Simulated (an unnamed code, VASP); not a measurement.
**Two plane-wave programs on BN**

File POSCAR:

```
BN
1.0
    2.5439665232      0.0000000000      0.0000000000
   -1.2719832616      2.2031396355      0.0000000000
    0.0000000000      0.0000000000      4.2077449317
B N
2 2
Direct
    0.6666666667      0.3333333333      0.9997995909
    0.3333333333      0.6666666667      0.4997995909
    0.6826854811      0.3653709621      0.6312267264
    0.3493521477      0.6987042955      0.1312267264
```

Contents of INCAR.step1:

```
SYSTEM = BN
PREC = Accurate
ENCUT = 520
ISMEAR = 0
SIGMA = 0.05
LREAL = .False.
LASPH = .True.
NELM = 100
NBANDS = 16
GGA = PE
ALGO = Normal
EDIFF = 1E-4
LWAVE = .True.
LCHARG = .False.
```

File INCAR.step2:

```
SYSTEM = BN
PREC = Accurate
ENCUT = 520
EDIFF = 1E-6
ISMEAR = 0
SIGMA = 0.05
LREAL = .False.
LASPH = .True.
NELM = 100
ALGO = Normal
ISIF = 2
LWAVE = .False.
LCHARG = .False.
METAGGA = R2SCAN
LMIXTAU = .True.
NBANDS = 16
ISTART = 1
```

KPOINTS

```
regular mesh
0
Gamma
  12 12 6
  0 0 0
```

Input for the unnamed code:

```yaml
crystal:
  lattice:
    - [2.5439665232, 0.0, 0.0]
    - [-1.2719832616, 2.2031396355, 0.0]
    - [0.0, 0.0, 4.2077449317]
  atoms:
    - { symbol: B, position: [0.6666666667, 0.3333333333, 0.9997995909] }
    - { symbol: B, position: [0.3333333333, 0.6666666667, 0.4997995909] }
    - { symbol: "N", position: [0.6826854811, 0.3653709621, 0.6312267264] }
    - { symbol: "N", position: [0.3493521477, 0.6987042955, 0.1312267264] }
basis:
  ecutwfc: 500
kpoints:
  mp_grid: { grid: [12, 12, 6] }
hamiltonian:
  xc: r2scan
scf:
  occupations: { method: gaussian, width: 0.05 }
output:
  forces: true
  stress: true
  eigenvalues: true
```

Change from the starting cell: all N atoms moved -0.075 Å, as atom 3 towards its neighbour atom 2 (B) at 1.561 Å.

Alike in both runs: task single point; functional r2SCAN; k mesh 12 × 12 × 6; occupations gaussian, width 0.05 eV; no spin polarisation.

|  | VASP | unnamed code |
| --- | --- | --- |
| version | VASP 6.6.1 | unnamed code |
| potentials or method | VASP PAW PBE potentials, release 64 (B, N) | scalar-relativistic, plane waves, PAW |
| plane-wave cutoff (eV) | 520 | 500 |
| valence electrons in the cell | 16 | 16 |

```csv
,VASP,unnamed code,unnamed code less VASP
gap on the k mesh at the Fermi level (eV),5.04,5.07,+0.031
least direct gap on the mesh (eV),8.52,8.54,+0.020
pressure (GPa),2.4,1.4,-1.08
"traceless stress, the component that is largest in VASP (GPa)",-1.97,-1.83,+0.147
rms of the force components (eV/Å),1.009,1.008,-0.0011
```

VASP's potentials were made for PBE, not for r2SCAN. Atom by atom the forces differ by 0.002 eV/Å (rms over components).

Time and hardware:

|  | unnamed code | VASP |
| --- | --- | --- |
| wall time | 15 s | not given |
| run on | 1 thread | 1 core |
| processor | Arm Neoverse V2 | Intel Xeon 8259CL |
| launch command | `dft run input.yaml --threads 1 --pin off --max-ram 2560MiB --backend cpu --events-out ev --progress --plain --runs-dir out` | `mpirun -np 1 vasp_std > vasp.out` |

Each run was timed once on a host shared with other jobs, which can slow it. A run may also have computed things that aren't shown. The unnamed code was a development build.
